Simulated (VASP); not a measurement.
**BP: single point with r2SCAN**

The system is BP.

```
B P
1.0
     0.00000    4.53663    4.53663
     4.53663    0.00000    4.53663
     4.53663    4.53663    0.00000
B P
8 8
Direct
  0.00728 0.99723 0.00701
  0.99306 0.00189 0.50642
  0.00088 0.50204 0.99892
  0.99930 0.50540 0.49309
  0.50884 0.99532 0.99777
  0.48412 0.00217 0.50449
  0.50900 0.49488 0.99222
  0.49518 0.50067 0.50181
  0.13575 0.12836 0.12830
  0.11310 0.13132 0.63354
  0.13165 0.62737 0.11711
  0.11916 0.62655 0.62320
  0.62846 0.11474 0.13027
  0.61692 0.12785 0.62459
  0.63132 0.61584 0.12729
  0.62445 0.62811 0.61510
```

* Program: VASP 6.6.1
* Task: single point
* Functional: r2SCAN
* Potentials or basis: VASP PAW PBE potentials, release 64 (B, P)
* Cutoff: 520 eV
* k mesh: 4 × 4 × 4
* Occupations: fermi-dirac, width 0.02 eV
* Spin: no spin polarisation
* Dipole correction: no
* Further INCAR settings: LREAL = Auto; ALGO = Normal; EDIFF = 1e-06; NBANDS = 46

The pressure is -0.5 GPa. The largest force is 1.078 eV/Å and the band gap on the k mesh is 1.42 eV.

Forces in eV/Å, atoms in the order of the input:
```
B    0.418 -0.351  0.080
B   -0.120 -0.140  0.273
B   -0.236  0.223  0.161
B   -0.060 -0.107 -0.165
B    0.056  0.103 -0.314
B   -0.203  0.393  0.560
B    0.165  0.155 -0.200
B   -0.270 -0.244 -0.050
P   -0.280 -0.415 -0.955
P   -0.484 -0.044 -0.106
P   -0.061  0.433 -0.096
P    0.316  0.242  0.367
P    0.290 -0.304  0.738
P   -0.275  0.353 -0.028
P    0.158 -0.848 -0.005
P    0.585  0.550 -0.261
```

Stress tensor (GPa, compression positive):
```
-0.50 -0.11  0.04
-0.11 -0.56  0.09
 0.04  0.09 -0.50
```

Levels at points of the mesh, in eV from the valence-band top:
```
           k point  band 28  band 29  band 30  band 31  band 32  band 33  band 34  band 35  band 36  band 37
(0.00, 0.00, 0.00)    -1.79    -1.79    -0.05    -0.02     0.00     1.42     1.56     1.59     1.87     1.89
(0.50, 0.00, 0.00)    -3.29    -1.27    -1.22    -1.15    -1.10     2.64     2.70     2.75     2.83     2.86
(0.00, 0.50, 0.00)    -3.29    -1.29    -1.22    -1.16    -1.12     2.68     2.70     2.76     2.81     2.82
(0.00, 0.00, 0.50)    -3.27    -1.28    -1.26    -1.14    -1.09     2.64     2.73     2.77     2.79     2.83
(0.50, 0.50, 0.50)    -3.29    -1.26    -1.20    -1.18    -1.15     2.65     2.71     2.75     2.79     2.87
(0.50, 0.50, 0.00)    -2.83    -2.16    -2.06    -2.00    -1.98     2.00     2.04     4.10     4.15     4.16
(0.00, 0.50, 0.50)    -2.84    -2.14    -2.04    -2.03    -1.98     2.00     2.03     4.12     4.13     4.15
(0.50, 0.00, 0.50)    -2.84    -2.15    -2.07    -2.01    -1.97     2.00     2.03     4.07     4.13     4.18
```

Wall time 11 min on 1 thread of Intel(R) Xeon(R) 6975P-C (Granite Rapids), on a shared host, peak memory 0.44 GiB.

Caveat: the PAW data sets were made with another functional, which shifts forces and pressure a little. A k mesh can miss the band edges.
